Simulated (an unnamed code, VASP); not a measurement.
**Be16C: VASP beside the unnamed code**

```
Be C
1.0
    -2.29000   -3.96640    0.00000
     3.43500   -1.98320    0.00000
     0.00000    0.00000    7.17686
Be C
16 1
Direct
  0.74974 0.50246 0.00604
  0.49498 0.34059 0.24330
  0.75014 0.50190 0.48216
  0.47929 0.32431 0.75816
  0.49507 0.99229 0.00616
  0.24972 0.83865 0.24439
  0.48071 0.00913 0.49246
  0.24962 0.79934 0.75860
  0.24971 0.49459 0.00600
  0.00468 0.34050 0.24331
  0.24974 0.53413 0.49222
  0.01974 0.32379 0.75792
  0.00448 0.99241 0.00615
  0.74971 0.83176 0.24277
  0.01842 0.00982 0.49268
  0.74998 0.83722 0.76441
  0.74915 0.17171 0.62449
```

Alike in both runs: functional PBE; k mesh 4 × 4 × 3; occupations gaussian, width 0.1 eV; no spin polarisation.

The unnamed code relaxed the structure, and its values are those at the end. VASP's run is a single point on that final structure, the one shown.

|  | VASP | unnamed code |
| --- | --- | --- |
| version | VASP 6.6.1 | unnamed code |
| potentials or method | VASP PAW PBE potentials, release 64 (Be, C) | scalar-relativistic, plane waves, PAW |
| plane-wave cutoff (eV) | 520 | 420 |
| valence electrons in the cell | 36 | 36 |

|  | VASP | unnamed code | unnamed code less VASP |
| --- | --- | --- | --- |
| rms of the force components (eV/Å) | 0.008 | 0.008 | +0.0003 |

The k mesh is coarse, so the values compare programs but aren't converged.

Run times:

|  | VASP | unnamed code |
| --- | --- | --- |
| wall time | not given | 51 s |
| run on | 1 core | 1 thread |
| processor | AMD EPYC 9R45 (Zen 5) | Arm Neoverse V1 |
| launch command | `mpirun -np 1 vasp_std > vasp.out` | `dft run input.yaml --threads 1 --pin off --max-ram 3072MiB --backend cpu --events-out ev --progress --plain --runs-dir out` |

Each time is that of a single run on a shared host, so it is rough. The unnamed code's time covers its whole relaxation, of 5 steps. The unnamed code was a development build.
